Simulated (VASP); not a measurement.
Set up this calculation in VASP 6.6.1, as the native input.

```yaml
Task: relaxation of the atoms
Functional: PBEsol
Potentials_or_basis: VASP PAW PBE potentials, release 64 (Ga_d, P)
Cutoff: 450 eV
k_mesh: 8 × 8 × 8
Occupations: gaussian, width 0.02 eV
Spin: no spin polarisation
Dipole_correction: no
Further_INCAR_settings: ALGO = Normal; EDIFF = 1e-07; IBRION = 2; EDIFFG = -0.002; NSW = 60
```

The structure of GaP lies in POSCAR:

```
GaP
1.0
   -0.0205753998      2.7260561159      2.7466315157
    2.7260561159     -0.0205753998      2.7466315157
    2.7054807161      2.7054807161      0.0000000000
Ga P
1 1
Direct
   -0.0010684200     -0.0010684200      0.0010684200
    0.2510684200      0.2510684200      0.2489315800
```

This cell differs from its parent crystal: strained cell.

One way to write it, as run:

INCAR

```
SYSTEM = GaP
ALGO = Normal ; EDIFF = 1E-7
EDIFFG = -0.002 ; ENCUT = 450
GGA = PS ; GGA_COMPAT = .FALSE.
IBRION = 2 ; ISIF = 2
ISMEAR = 0 ; LASPH = .TRUE.
LCHARG = .FALSE. ; LREAL = .FALSE.
LWAVE = .FALSE. ; NELM = 120
NELMIN = 4 ; NSW = 60
PREC = Accurate ; SIGMA = 0.02
```

KPOINTS

```
k-points
0
G
  8 8 8
  0 0 0
```

Potentials or basis: VASP PAW PBE potentials, release 64 (Ga_d, P).

Run with:

```console
$ cat potpaw_PBE.64/Ga_d/POTCAR potpaw_PBE.64/P/POTCAR > POTCAR
$ mpirun -np 1 vasp_std > vasp.out
```

Results of the run:

- Energy gained by relaxing: 0.0 meV/atom
- Ionic steps: 2
- Pressure after relaxing: -1.4 GPa
- Band gap on the k mesh: 1.41 eV (least direct gap 1.60 eV)

Caveat: the cell differs from its parent crystal (strained cell); the PAW data sets were made with another functional, which shifts forces and pressure a little.

It took 83 s on 1 thread of Oxide Virtual Turin-like Processor (shared host), peak memory 0.15 GiB.
